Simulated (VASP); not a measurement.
# Pt in VASP: notebook

The runs below take Pt through single point, with PBEsol.

All numbers are computed with VASP 6.6.1; they aren't measurements. Logs are shortened: lines on timing, memory, paths and dates and some standing lists are left out, and cuts for length are marked.

## 1. The cell of the first run

The structure is cubic, space group Im-3m (No. 229). The conventional cell has a = 3.327 Å, b = 3.327 Å, c = 3.327 Å, α = 90.00°, β = 90.00°, γ = 90.00°. Within 3.8 Å of Pt (site symmetry m-3m) lie 14 Pt at 2.88 to 3.33 Å.

This isn't the form of Pt at room conditions, which is fcc.

## 2. Single point, PBEsol (strain +0.050 along x and y, +0.050 along z)

INCAR

```
SYSTEM = Pt
ALGO = Normal
EDIFF = 1E-6
ENCUT = 500
GGA = PS
GGA_COMPAT = .False.
ISIF = 2
ISMEAR = 0
LASPH = .True.
LCHARG = .False.
LREAL = .False.
LWAVE = .False.
NBANDS = 11
NELM = 120
PREC = Accurate
SIGMA = 0.15
```

KPOINTS

```
k-points
0
Gamma
  22 22 22
  0 0 0
```

POSCAR

```
Pt
1.0
   -1.6634310000      1.6634310000      1.6634310000
    1.6634310000     -1.6634310000      1.6634310000
    1.6634310000      1.6634310000     -1.6634310000
Pt
1
Direct
    0.0000000000      0.0000000000      0.0000000000
```

Potentials or basis: VASP PAW PBE potentials, release 64 (Pt).

Run with:

```
$ cat potpaw_PBE.64/Pt/POTCAR > POTCAR
$ mpirun -np 1 vasp_std > vasp.out
```

OUTCAR:

```text
SYSTEM = Pt
   EDIFF = 1E-6
   ENCUT = 500
   GGA = PS
   ISIF = 2
   ISMEAR = 0
   LASPH = .True.
   LREAL = .False.
   NELM = 120
   PREC = Accurate

 ion  position               nearest neighbor table
   1  0.000  0.000  0.000-

  LATTYP: Found a body centered cubic cell.
 ALAT       =     3.3268620000

  Lattice vectors:

 A1 = (  -1.6634310000,   1.6634310000,   1.6634310000)
 A2 = (   1.6634310000,  -1.6634310000,   1.6634310000)
 A3 = (   1.6634310000,   1.6634310000,  -1.6634310000)

Analysis of symmetry for initial positions (statically):
=====================================================================
 Subroutine PRICEL returns:
 Original cell was already a primitive cell.

 Routine SETGRP: Setting up the symmetry group for a
 body centered cubic supercell.

 Subroutine GETGRP returns: Found 48 space group operations
 (whereof 48 operations were pure point group operations)
 out of a pool of 48 trial point group operations.

The static configuration has the point symmetry O_h .

Analysis of symmetry for dynamics (positions and initial velocities):
=====================================================================
 Subroutine PRICEL returns:
 Original cell was already a primitive cell.

 Routine SETGRP: Setting up the symmetry group for a
 body centered cubic supercell.

 Subroutine GETGRP returns: Found 48 space group operations
 (whereof 48 operations were pure point group operations)
 out of a pool of 48 trial point group operations.

The dynamic configuration has the point symmetry O_h .

 Subroutine INISYM returns: Found 48 space group operations
 (whereof 48 operations are pure point group operations),
 and found     1 'primitive' translations

----------------------------------------------------------------------------------------

                                     Primitive cell

  volume of cell :      18.4109

  direct lattice vectors                    reciprocal lattice vectors
    -1.663431000  1.663431000  1.663431000     0.000000000  0.300583553  0.300583553
     1.663431000 -1.663431000  1.663431000     0.300583553  0.000000000  0.300583553
     1.663431000  1.663431000 -1.663431000     0.300583553  0.300583553  0.000000000

  length of vectors
     2.881147007  2.881147007  2.881147007     0.425089337  0.425089337  0.425089337

  position of ions in fractional coordinates (direct lattice)
     0.000000000  0.000000000  0.000000000

  ion indices of the primitive-cell ions
   primitive index   ion index
                 1           1

----------------------------------------------------------------------------------------

 KPOINTS: k-points

Automatic generation of k-mesh.
 Grid dimensions read from file:
 generate k-points for:   22   22   22

 Generating k-lattice:

  Cartesian coordinates                     Fractional coordinates (reciprocal lattice)
     0.000000000  0.013662889  0.013662889     0.045454545  0.000000000  0.000000000
     0.013662889  0.000000000  0.013662889     0.000000000  0.045454545  0.000000000
     0.013662889  0.013662889  0.000000000     0.000000000  0.000000000  0.045454545

  Length of vectors
     0.019322243  0.019322243  0.019322243

  Shift w.r.t. Gamma in fractional coordinates (k-lattice)
     0.000000000  0.000000000  0.000000000

 Subroutine IBZKPT returns following result:
 ===========================================

 Found    328 irreducible k-points:

 Following reciprocal coordinates:
            Coordinates               Weight
  0.000000  0.000000  0.000000      1.000000
  0.045455  0.000000  0.000000     12.000000
  0.090909  0.000000  0.000000     12.000000
  0.136364  0.000000  0.000000     12.000000
  0.181818  0.000000  0.000000     12.000000
  0.227273  0.000000  0.000000     12.000000
[... 16 lines left out ...]
  0.090909  0.090909  0.000000     24.000000
  0.136364  0.090909  0.000000     48.000000
 [... further k-points ...]
   k-points           NKPTS =    328   k-points in BZ     NKDIM =    328   number of bands    NBANDS=     11
   number of dos      NEDOS =    301   number of ions     NIONS =      1
   total plane-waves  NPLWV =  13824
   dimension x,y,z NGX =    24 NGY =   24 NGZ =   24
   dimension x,y,z NGXF=    48 NGYF=   48 NGZF=   48
   ions per type =               1
   NGX,Y,Z   is equivalent  to a cutoff of  13.85, 13.85, 13.85 a.u.
   NGXF,Y,Z  is equivalent  to a cutoff of  27.70, 27.70, 27.70 a.u.
 SYSTEM =  Pt
   PREC   = accura    normal or accurate (medium, high low for compatibility)
   ISTART =      0    job   : 0-new  1-cont  2-samecut
   ICHARG =      2    charge: 1-file 2-atom 10-const
   ISPIN  =      1    spin polarized calculation?
   LNONCOLLINEAR =      F non collinear calculations
   LSORBIT =      F    spin-orbit coupling
   LASPH  =      T    aspherical Exc in radial PAW
   ENCUT  =  500.0 eV  36.75 Ry    6.06 a.u.   5.25  5.25  5.25*2*pi/ulx,y,z
   NELM   =    120;   NELMIN=  2; NELMDL= -5     # of ELM steps
   EDIFF  = 0.1E-05   stopping-criterion for ELM
   LREAL  =      F    real-space projection
   EDIFFG = 0.1E-04   stopping-criterion for IOM
   NSW    =      0    number of steps for IOM
   IBRION =     -1    ionic relax: 0-MD 1-quasi-New 2-CG
   NFREE  =      0    steps in history (QN), initial steepest desc. (CG)
   ISIF   =      2    stress and relaxation
   ISYM   =      2    0-nonsym 1-usesym 2-fastsym
   POTIM  = 0.5000    time-step for ionic-motion
   TEBEG  =    0.0;   TEEND  =   0.0 temperature during run
   PSTRESS=    0.0 pullay stress
   NELECT =      10.0000    total number of electrons
   NUPDOWN=      -1.0000    fix difference up-down
   EMIN   =  10.00;   EMAX   =-10.00  energy-range for DOS
   EFERMI =   0.00;   METHOD = LEGACY
   ISMEAR =     0;   SIGMA  =   0.15  broadening in eV -4-tet -1-fermi 0-gaus
   EFERMI_NEDOS =   21; number of points for ismear=-14 and -15
   IALGO  =     38    algorithm
   IMIX   =      4    mixing-type and parameters
     AMIX     =   0.40;   BMIX     =  1.00
     AMIX_MAG =   1.60;   BMIX_MAG =  1.00
  volume/ion in A,a.u.               =      18.41       124.24
  Fermi-wavevector in a.u.,A,eV,Ry     =   1.335724  2.524152 24.274949  1.784158
  Thomas-Fermi vector in A             =   2.464406
   LORBIT       =      0    0 simple, 1 ext, 2 COOP (PROOUT), +10 PAW based schemes
   GGA     = PS    functional components
   LHFCALC =     F    Hartree Fock is set to
   AEXX    =    0.0000 exact exchange contribution
   IVDW    =     0    specifies the selected vdW correction
   LEPSILON=     F    determine dielectric tensor
   LRPA    =     F    only Hartree local field effects (RPA)
 non-spin polarized calculation
 Gauss-broadening in eV      SIGMA  =   0.15
  energy-cutoff  :      500.00
  volume of cell :       18.41
 maximum number of plane-waves:       478
 NGX is ok and might be reduce to    24

 number of electron      10.0000000 magnetization

 number of electron       9.9999999 magnetization

 Free energy of the ion-electron system (eV)
  ---------------------------------------------------
  ext. energy  EPLUGINS =         0.00000000
  ---------------------------------------------------
  free energy    TOTEN  =        -6.46597434 eV

  energy without entropy =       -6.45015849  energy(sigma->0) =       -6.45806641

 E-fermi :   7.5098     XC(G=0): -12.4654

 val. band max:        7.5096015728   @ k =  -0.3636   0.4545   0.1818
 cond. band min:       7.5098669031   @ k =  -0.3636   0.4545   0.2273
 fundamental gap:      0.0002653303
 Fermi energy:         7.5098313899

 k-point     1 :       0.0000    0.0000    0.0000
  band No.  band energies     occupation
      1      -0.5675      2.00000
      2       4.7674      2.00000
      3       4.7674      2.00000
      4       4.7674      2.00000
      5       6.7647      2.00000
      6       6.7647      2.00000
      7      24.5159      0.00000
      8      24.5159      0.00000
      9      24.5159      0.00000
     10      32.0299      0.00000
     11      32.0299      0.00000

 k-point     2 :       0.0455    0.0000    0.0000
  band No.  band energies     occupation
      1      -0.4944      2.00000
      2       4.7420      2.00000
      3       4.7686      2.00000
      4       4.8211      2.00000
      5       6.7325      2.00000
      6       6.7664      2.00000
      7      24.5319      0.00000
      8      24.5420      0.00000
      9      24.6141      0.00000
     10      30.9184      0.00000
     11      31.0873      0.00000

 k-point     3 :       0.0909    0.0000    0.0000
  band No.  band energies     occupation
      1      -0.2783      2.00000
      2       4.6687      2.00000
      3       4.7695      2.00000
      4       4.9806      2.00000
      5       6.6483      2.00000
      6       6.7719      2.00000
      7      24.4988      0.00000
      8      24.5777      0.00000
      9      24.9032      0.00000
     10      29.6534      0.00000
     11      29.7463      0.00000

 k-point     4 :       0.1364    0.0000    0.0000
  band No.  band energies     occupation
      1       0.0695      2.00000
      2       4.5556      2.00000
      3       4.7653      2.00000
      4       5.2403      2.00000
      5       6.5440      2.00000
      6       6.7825      2.00000
      7      24.1278      0.00000
      8      24.4880      0.00000
      9      25.3677      0.00000
     10      28.4603      0.00000
     11      28.9703      0.00000
[... 239 lines left out ...]
 k-point    22 :       0.4545    0.0455    0.0000
  band No.  band energies     occupation
      1       2.2964      2.00000
      2       3.6754      2.00000
      3       6.5730      2.00000
      4       6.8543      2.00000
      5       7.7165      0.05132
      6       8.8028      0.00000
      7      12.7351      0.00000
      8      20.6091      0.00000
      9      21.9010      0.00000
     10      29.9120      0.00000
     11      30.2584      0.00000

 k-point    23 :       0.0909    0.0909    0.0000
  band No.  band energies     occupation
      1       0.2735      2.00000
      2       4.5591      2.00000
      3       4.6536      2.00000
      4       5.4369      2.00000
      5       6.4701      2.00000
      6       6.8128      2.00000
      7      24.0577      0.00000
      8      24.3787      0.00000
      9      25.2931      0.00000
     10      27.2959      0.00000
     11      28.9370      0.00000

 k-point    24 :       0.1364    0.0909    0.0000
  band No.  band energies     occupation
      1       0.7227      2.00000
      2       4.4393      2.00000
      3       4.6049      2.00000
      4       5.8147      2.00000
      5       6.3822      2.00000
      6       6.8484      2.00000
      7      23.1376      0.00000
      8      23.7140      0.00000
      9      25.7084      0.00000
     10      26.3638      0.00000
     11      28.8687      0.00000

 [... further k-points ...]

------------------------ aborting loop because EDIFF is reached ----------------------------------------

  FORCE on cell =-STRESS in cart. coord.  units (eV):
  Direction    XX          YY          ZZ          XY          YZ          ZX
  --------------------------------------------------------------------------------------
  -------------------------------------------------------------------------------------
  Total       -3.6266992     -3.6266992     -3.6266992      0.0000000      0.0000000      0.0000000
  in kB     -315.6078188   -315.6078188   -315.6078188      0.0000000      0.0000000      0.0000000
  external PRESSURE =    -315.6078188 kB  Pullay stress =       0.0000000 kB

 VOLUME and BASIS-vectors are now :
 -----------------------------------------------------------------------------
  energy-cutoff  :      500.00
  volume of cell :       18.41
      direct lattice vectors                 reciprocal lattice vectors
    -1.663431000  1.663431000  1.663431000     0.000000000  0.300583553  0.300583553
     1.663431000 -1.663431000  1.663431000     0.300583553  0.000000000  0.300583553
     1.663431000  1.663431000 -1.663431000     0.300583553  0.300583553  0.000000000

 POSITION                                       TOTAL-FORCE (eV/Angst)
 -----------------------------------------------------------------------------------
      0.00000      0.00000      0.00000        -0.000000      0.000000     -0.000000
 -----------------------------------------------------------------------------------
    total drift:                                0.000000      0.000000     -0.000000

  FREE ENERGIE OF THE ION-ELECTRON SYSTEM (eV)
  ---------------------------------------------------
  free  energy   TOTEN  =        -6.4659743391 eV

  energy  without entropy=       -6.4501584871  energy(sigma->0) =       -6.45806641
```

Wall time 38 s (1 thread of Intel Xeon (Emerald Rapids), shared host); peak memory 0.19 GiB.

Results:

| Item | Value |
| --- | --- |
| Free energy | -6.4660 eV |
| Pressure | -31.6 GPa |
| Band gap on the k mesh | zero (bands 5 and 6 overlap by 1.62 eV) |

Levels at points of the mesh, in eV from the Fermi level:
| k point | band 3 | band 4 | band 5 | band 6 | band 7 | band 8 |
| --- | --- | --- | --- | --- | --- | --- |
| (0.00, 0.00, 0.00) | -2.74 | -2.74 | -0.75 | -0.75 | 17.01 | 17.01 |
| (0.50, 0.00, 0.00) | -0.92 | -0.52 | 0.69 | 0.77 | 5.09 | 13.09 |
| (0.50, 0.50, 0.50) | 0.38 | 0.38 | 0.38 | 7.28 | 7.28 | 7.28 |

Caveat: the cell differs from its parent crystal (strain +0.050 along x and y, +0.050 along z); the cell stands under tension; the PAW data sets were made with another functional, which shifts forces and pressure a little; spin-orbit coupling is left out, which moves the levels of the heavy elements.

## 3. Single point, PBEsol (strain +0.025 along x and y, +0.000 along z)

INCAR

```
SYSTEM = Pt
PREC = Accurate
ENCUT = 500
EDIFF = 1E-6
ISMEAR = 0
SIGMA = 0.15
LREAL = .FALSE.
LASPH = .TRUE.
NELM = 120
ALGO = Normal
ISIF = 2
LWAVE = .FALSE.
LCHARG = .TRUE.
GGA = PS
LELF = .TRUE.
LVHAR = .TRUE.
NBANDS = 11
GGA_COMPAT = .FALSE.
```

KPOINTS

```
regular mesh
0
G
  22 22 22
  0 0 0
```

POSCAR

```
Pt
1.0
   -1.6238255000      1.6238255000      1.5842200000
    1.6238255000     -1.6238255000      1.5842200000
    1.6238255000      1.6238255000     -1.5842200000
Pt
1
Direct
    0.0000000000      0.0000000000      0.0000000000
```

Potentials or basis: VASP PAW PBE potentials, release 64 (Pt).

Run with:

```
$ cat potpaw_PBE.64/Pt/POTCAR > POTCAR
$ mpirun -np 1 vasp_std > vasp.out
```

Wall time 88 s (1 thread of Intel Xeon 8481C, shared host); peak memory 0.25 GiB.

It converged, with:

```
Free energy            : -6.7508 eV
Pressure               : -20.5 GPa
Band gap on the k mesh : zero (bands 5 and 6 overlap by 1.94 eV)
```

Stress tensor (GPa, compression positive):
```
-19.75   0.00   0.00
  0.00 -19.75   0.00
  0.00   0.00 -21.93
```

Levels at points of the mesh, in eV from the Fermi level:
```tsv
k point	band 1	band 2	band 3	band 4	band 5	band 6	band 7	band 8	band 9	band 10
(0.00, 0.00, 0.00)	-8.99	-3.31	-3.12	-3.12	-1.01	-0.76	16.94	16.94	17.41	26.05
(0.50, 0.00, 0.00)	-6.05	-4.56	-1.00	-0.53	0.44	0.96	5.88	13.12	15.15	23.64
(0.50, 0.50, 0.00)	-6.09	-4.35	-1.23	-0.66	0.29	0.92	5.68	13.42	15.73	23.32
(0.50, 0.50, 0.50)	-5.54	-5.54	0.46	0.46	0.52	7.25	7.25	7.98	11.90	17.98
```

Caveat: the cell differs from its parent crystal (strain +0.025 along x and y, +0.000 along z); the cell stands under tension; the PAW data sets were made with another functional, which shifts forces and pressure a little; spin-orbit coupling is left out, which moves the levels of the heavy elements.

(Part 1 of 2 ends here.)
